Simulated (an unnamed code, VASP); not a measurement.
## Al2GaN3 in VASP and in the unnamed code

Contents of POSCAR:

```
Al2GaN3
1.0
    2.7276893764      1.5748321970      2.6563957985
   -2.7276893764      1.5748321970      2.6563957985
    0.0000000000     -3.1496643902      2.6563958007
Al Ga N
2 1 3
Direct
    0.7026074357      0.7026074357      0.7026074357
    0.2973925643      0.2973925643      0.2973925643
    0.0000000000      0.0000000000      0.0000000000
    0.0000000000      0.5000000000      0.0000000000
    0.5000000000      0.0000000000      0.0000000000
    0.0000000000      0.0000000000      0.5000000000
```

The input INCAR.step1:

```
SYSTEM = Al2GaN3
PREC = Accurate
ENCUT = 520
ISMEAR = -1
SIGMA = 0.03
LREAL = .FALSE.
LASPH = .TRUE.
NELM = 100
NBANDS = 26
GGA = PE
ALGO = Normal
EDIFF = 1E-4
LWAVE = .TRUE.
LCHARG = .FALSE.
```

File INCAR.step2:

```
SYSTEM = Al2GaN3
PREC = Accurate
ENCUT = 520
EDIFF = 1E-7
ISMEAR = -1
SIGMA = 0.03
LREAL = .FALSE.
LASPH = .TRUE.
NELM = 100
ALGO = Normal
ISIF = 2
LWAVE = .FALSE.
LCHARG = .TRUE.
METAGGA = R2SCAN
LMIXTAU = .TRUE.
LUSE_VDW = .TRUE.
IVDW_NL = 2
BPARAM = 11.95
CPARAM = 0.0093
LELF = .TRUE.
LVHAR = .TRUE.
NBANDS = 26
ISTART = 1
```

File KPOINTS:

```
regular mesh
0
G
  8 8 8
  0 0 0
```

Input for the unnamed code:

```yaml
crystal:
  lattice:
    - [2.7276893764, 1.574832197, 2.6563957985]
    - [-2.7276893764, 1.574832197, 2.6563957985]
    - [0.0, -3.1496643902, 2.6563958007]
  atoms:
    - { symbol: Al, position: [0.7026074357, 0.7026074357, 0.7026074357] }
    - { symbol: Al, position: [0.2973925643, 0.2973925643, 0.2973925643] }
    - { symbol: Ga, position: [0.0, 0.0, 0.0] }
    - { symbol: "N", position: [0.0, 0.5, 0.0] }
    - { symbol: "N", position: [0.5, 0.0, 0.0] }
    - { symbol: "N", position: [0.0, 0.0, 0.5] }
kpoints:
  mp_grid: { grid: [8, 8, 8] }
  band_path:
    path:
      - [0.0, 0.0, 0.0]
      - [0.5, 0.5, 0.5]
      - [0.5990228385, 0.4009771615, 0.5]
      - [0.5, -0.4009771615, 0.4009771615]
      - [0.5, 0.0, 0.0]
      - [0.4504885807, -0.4504885807, 0.0]
      - [0.5495114193, 0.0, 0.4504885807]
      - [0.5, 0.0, 0.5]
    npoints: 1
hamiltonian:
  xc: r2scan
  dispersion: rvv10
scf:
  occupations: { method: fermi_dirac, width: 0.03 }
  n_extra_bands: 5
output:
  forces: true
  stress: true
  eigenvalues: true
  write_density: true
  write_potential: true
  elf: true
  volumetric_format: npy
```

Alike in both runs: task single point; functional r2SCAN; dispersion rVV10; k mesh 8 × 8 × 8; occupations fermi-dirac, width 0.03 eV; no spin polarisation.

|  | VASP | unnamed code |
| --- | --- | --- |
| version | VASP 6.6.1 | unnamed code |
| potentials or method | VASP PAW PBE potentials, release 64 (Al, Ga_d, N) | plane waves, PAW |
| plane-wave cutoff (eV) | 520 | 500 |
| valence electrons in the cell | 34 | 34 |

VASP gave:

```
pressure (GPa)                                                : 0.3
traceless stress, the component that is largest in VASP (GPa) : -0.18
rms of the force components (eV/Å)                            : 0.003
```

**Question.** Which values does the unnamed code return?

**Answer.** Pressure (GPa): 0.1; traceless stress, the component that is largest in VASP (GPa): -0.07; rms of the force components (eV/Å): 0.006.

VASP's potentials were made for PBE, not for r2SCAN. Atom by atom the forces differ by 0.009 eV/Å (rms over components).

Run times:

- unnamed code: 14 s of wall time on 2 threads of an Arm Neoverse V1, started by `dft run input.yaml --threads 2 --pin off --max-ram 2211MiB --backend cpu --events-out ev --progress --plain --runs-dir out`.

Each time is that of a single run on a host shared with other jobs, which can slow it. A time includes anything else that the run computed. The unnamed code was a development build. These times show the scale of the cost.
